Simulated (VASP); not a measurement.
ZnSe:

```
CELL_PARAMETERS angstrom
2.81669 2.81669 0.00000
-2.81669 2.81669 0.00000
0.00000 0.00000 5.63337
ATOMIC_POSITIONS crystal
Zn 0.00000 0.00000 0.00000
Zn 0.50000 0.50000 0.50000
Se 0.50000 0.00000 0.25000
Se 0.00000 0.50000 0.75000
```

Base run:

| Item | Value |
| --- | --- |
| Program | VASP 6.6.1 |
| Functional | PBEsol |
| Potentials or basis | VASP PAW PBE potentials, release 64 (Zn, Se) |
| Cutoff | 400 eV |
| k mesh | 6 × 6 × 4 |
| Occupations | fermi-dirac, width 0.05 eV |
| Spin | no spin polarisation |

Its results: band gap on the k mesh 1.24 eV; pressure 0.0 GPa.

**Question.** The run is repeated on the same cell with these changes: functional from PBEsol to HSE06; k mesh from 6 × 6 × 4 to 4 × 4 × 2. What comes out?

**Answer.** Band gap on the k mesh 2.49 eV; pressure 2.2 GPa.

Several settings changed at once.

Caveats: some runs use coarse meshes; the PAW data sets were made with another functional, which shifts forces and pressure a little.

Wall times with 4 atoms in the input: PBEsol single point, 32 s on one MPI rank of Intel Xeon 8481C; HSE06 single point, 17 min on one MPI rank of Intel Xeon Platinum 8375C (Ice Lake). The times give a sense of scale, and aren't a controlled comparison. The hosts were shared with other jobs, which can slow a run.
